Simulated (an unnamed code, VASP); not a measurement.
## TlCl: VASP beside the unnamed code

```xyz
16
Lattice="5.3306 0.0000 0.0000 0.0000 6.5286 0.0000 0.0000 0.0000 25.7717" Properties=species:S:1:pos:R:3 pbc="T T T"
Tl    2.6653    4.3524    7.5000
Tl    0.0000    2.1762    9.0388
Tl    2.6653    0.0000   10.5776
Tl    0.0000    4.3524   12.1164
Tl    2.6653    2.1762   13.6552
Tl    0.0000    0.0000   15.1941
Tl    2.6653    4.3524   16.7329
Tl    0.0000    2.1762   18.2717
Cl    2.6653    1.0881    7.5000
Cl    0.0000    5.4405    9.0388
Cl    2.6653    3.2643   10.5776
Cl    0.0000    1.0881   12.1164
Cl    2.6653    5.4405   13.6552
Cl    0.0000    3.2643   15.1941
Cl    2.6653    1.0881   16.7329
Cl    0.0000    5.4405   18.2717
```

Alike in both runs: task single point; functional PBEsol; k mesh 5 × 4 × 1; occupations gaussian, width 0.05 eV; no spin polarisation.

|  | VASP | unnamed code |
| --- | --- | --- |
| version | VASP 6.6.1 | unnamed code |
| potentials or method | VASP PAW PBE potentials, release 64 (Tl_d, Cl) | scalar-relativistic, plane waves, PAW |
| plane-wave cutoff (eV) | 400 | 420 |
| valence electrons in the cell | 160 | 160 |

The unnamed code gave:

| Quantity | Value |
| --- | --- |
| gap on the k mesh at the Fermi level (eV) | 2.31 |
| least direct gap on the mesh (eV) | 2.31 |
| rms of the force components (eV/Å) | 0.122 |

Task: Which values does VASP return?

Result: gap on the k mesh at the Fermi level (eV): 2.32; least direct gap on the mesh (eV): 2.32; rms of the force components (eV/Å): 0.122.

VASP's potentials were made for PBE, not for PBEsol. The functional is the same, so the differences come from potentials, cutoffs and numerics. The unnamed code's warnings: xc potential rough in thin density.

Neither program's run includes spin-orbit coupling.

Run times:

|  | VASP | unnamed code |
| --- | --- | --- |
| wall time | not given | 30 s |
| run on | 1 core | 4 threads |
| processor | Intel Xeon Platinum 8259CL (Skylake/Cascade Lake) | Arm Neoverse V1 |
| launch command | `mpirun -np 1 vasp_std > vasp.out` | `dft run input.yaml --threads 4 --pin off --max-ram 10240MiB --backend cpu --events-out ev --progress --plain --runs-dir out` |

Each time is that of a single run on a shared host, so it is rough. A time includes anything else that the run computed. The unnamed code was a development build. These times show the scale of the cost.
